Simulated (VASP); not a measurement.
# SiGe2 (P6/mmm) in VASP: notebook, part 2 of 2

VASP 6.6.1. The steps go on from the part before.

## 3. Relaxation of cell and atoms, PBE

This run uses another cell than the first one, of 18.02 Å³/atom.

INCAR

```
SYSTEM = SiGe2
PREC     = Accurate       ! precision mode
ENCUT    = 600            ! plane-wave cutoff, eV
EDIFF    = 1E-7           ! SCF threshold, eV
ISMEAR   = 0              ! smearing method
SIGMA    = 0.1            ! smearing width, eV
LREAL    = .False.        ! projectors in reciprocal space
LASPH    = .True.         ! aspherical terms in the spheres
NELM     = 80             ! most SCF steps
ALGO     = Normal         ! electronic algorithm
ISIF     = 3              ! what is computed and relaxed
LWAVE    = .False.        ! write WAVECAR
LCHARG   = .False.        ! write CHGCAR
GGA      = PE             ! functional
IBRION   = 2              ! ionic algorithm
NSW      = 100            ! ionic steps
EDIFFG   = -0.01          ! ionic threshold
```

KPOINTS

```
Automatic mesh
0
Gamma
  12 12 16
  0 0 0
```

POSCAR

```
SiGe2
1.0
    4.7767613888      0.0000000000      0.0000000000
   -2.3883806944      4.1367967105      0.0000000000
    0.0000000000      0.0000000000      2.7350465768
Si Ge
1 2
Direct
    0.0000000000      0.0000000000      0.0000000000
    0.3333333333      0.6666666667      0.5000000000
    0.6666666667      0.3333333333      0.5000000000
```

Potentials or basis: VASP PAW PBE potentials, release 64 (Si, Ge_d).

Command:

```sh
$ cat potpaw_PBE.64/Si/POTCAR potpaw_PBE.64/Ge_d/POTCAR > POTCAR
$ mpirun -np 1 vasp_std > vasp.out
```

OUTCAR:

```text
SYSTEM = SiGe2
   PREC = Accurate
   ENCUT = 600
   EDIFF = 1E-7
   ISMEAR = 0
   LREAL = .False.
   LASPH = .True.
   NELM = 80
   ISIF = 3
   GGA = PE
   IBRION = 2
   NSW = 100
   EDIFFG = -0.01

 ion  position               nearest neighbor table
   1  0.000  0.000  0.000-
   2  0.333  0.667  0.500-   3 2.76   3 2.76   3 2.76
   3  0.667  0.333  0.500-   2 2.76   2 2.76   2 2.76

  LATTYP: Found a hexagonal cell.
 ALAT       =     4.7767613888
 C/A-ratio  =     0.5725734141

  Lattice vectors:

 A1 = (   4.7767613888,   0.0000000000,   0.0000000000)
 A2 = (  -2.3883806944,   4.1367967105,   0.0000000000)
 A3 = (   0.0000000000,   0.0000000000,   2.7350465768)

Analysis of symmetry for initial positions (statically):
=====================================================================
 Subroutine PRICEL returns:
 Original cell was already a primitive cell.

 Routine SETGRP: Setting up the symmetry group for a
 hexagonal supercell.

 Subroutine GETGRP returns: Found 24 space group operations
 (whereof 24 operations were pure point group operations)
 out of a pool of 24 trial point group operations.

The static configuration has the point symmetry D_6h.

[... 170 lines left out ...]
  --------------------------------------------------------------------------------------
  -------------------------------------------------------------------------------------
  Total        0.1995129      0.1995129     -0.1521578     -0.0000000      0.0000000      0.0000000
  in kB        5.9145135      5.9145135     -4.5106831     -0.0000000      0.0000000      0.0000000
  external PRESSURE =       2.4394480 kB  Pullay stress =       0.0000000 kB
[... 135 lines left out ...]
--------------------------------------- Ionic step        5  -------------------------------------------

 number of electron      32.0000001 magnetization

 Free energy of the ion-electron system (eV)
  ---------------------------------------------------
  ext. energy  EPLUGINS =         0.00000000
  ---------------------------------------------------
  free energy    TOTEN  =       -13.01670782 eV

  energy without entropy =      -13.00834444  energy(sigma->0) =      -13.01252613

 E-fermi :   7.2805     XC(G=0): -11.0967

 val. band max:        7.2752552586   @ k =   0.1667   0.0833   0.1250
 cond. band min:       7.2818594392   @ k =   0.1667   0.1667   0.4375
 fundamental gap:      0.0066041806
 Fermi energy:         7.2805428232

 k-point     1 :       0.0000    0.0000    0.0000
  band No.  band energies     occupation
      1     -17.5219      2.00000
      2     -17.4583      2.00000
      3     -17.4192      2.00000
      4     -17.4192      2.00000
      5     -17.3702      2.00000
      6     -17.3702      2.00000
[... 541 lines left out ...]
     19      12.4824      0.00000
     20      12.6169      0.00000

 [... further k-points ...]

------------------------ aborting loop because EDIFF is reached ----------------------------------------

  FORCE on cell =-STRESS in cart. coord.  units (eV):
  Direction    XX          YY          ZZ          XY          YZ          ZX
  --------------------------------------------------------------------------------------
  -------------------------------------------------------------------------------------
  Total        0.0141231      0.0141231     -0.0125957     -0.0000000      0.0000000      0.0000000
  in kB        0.4164798      0.4164798     -0.3714387     -0.0000000      0.0000000      0.0000000
  external PRESSURE =       0.1538403 kB  Pullay stress =       0.0000000 kB
[... 18 lines left out ...]
  FREE ENERGIE OF THE ION-ELECTRON SYSTEM (eV)
  ---------------------------------------------------
  free  energy   TOTEN  =       -13.0167078161 eV

  energy  without entropy=      -13.0083444422  energy(sigma->0) =      -13.01252613

 reached required accuracy - stopping structural energy minimisation
```

Run time: 11 min. Hardware: 1 thread of Intel Xeon 6975P-C (Granite Rapids), shared host; peak memory 0.34 GiB.

Results:

```
Free energy                           : -13.0167 eV
Relaxed volume                        : 18.11 Å³/atom
Relaxed cell                          : a = 4.808 Å, b = 4.808 Å, c = 2.714 Å, α = 90.00°, β = 90.00°, γ = 120.00°
Space group after relaxing (to 0.1 Å) : P6/mmm (No. 191)
Energy gained by relaxing             : 0.6 meV/atom
Ionic steps                           : 5
Pressure after relaxing               : 0.0 GPa
Band gap on the k mesh                : zero (bands 16 and 17 overlap by 5.28 eV)
```

Step by step:
| step | energy change (eV) | largest force (eV/Å) | pressure (GPa) | volume (Å³) |
| --- | --- | --- | --- | --- |
| 1 | 0.0000 | 0.0000 | 0.24 | 54.05 |
| 2 | -0.0013 | 0.0000 | 0.05 | 54.26 |
| 3 | -0.0017 | 0.0000 | -0.18 | 54.47 |
| 4 | -0.0017 | 0.0000 | -0.18 | 54.50 |
| 5 | -0.0019 | 0.0000 | 0.02 | 54.33 |

Final structure:
```yaml
crystal:
  lattice:
    - [4.80804, 0.00000, 0.00000]
    - [-2.40402, 4.16389, 0.00000]
    - [0.00000, 0.00000, 2.71380]
  atoms:
    - { symbol: Si, position: [0.00000, 0.00000, 0.00000] }
    - { symbol: Ge, position: [0.33333, 0.66667, 0.50000] }
    - { symbol: Ge, position: [0.66667, 0.33333, 0.50000] }
```

Levels at points of the mesh, in eV from the Fermi level:
```tsv
k point	band 14	band 15	band 16	band 17	band 18	band 19
(0.00, 0.00, 0.00)	-3.59	-3.59	-3.39	-3.39	5.59	8.49
(0.50, 0.00, 0.00)	-5.66	0.90	0.99	2.62	2.67	4.47
(0.00, 0.00, 0.50)	-1.50	-0.94	-0.93	-0.23	-0.23	1.03
(0.50, 0.00, 0.50)	-4.95	-3.00	-2.13	-1.64	0.21	4.21
```
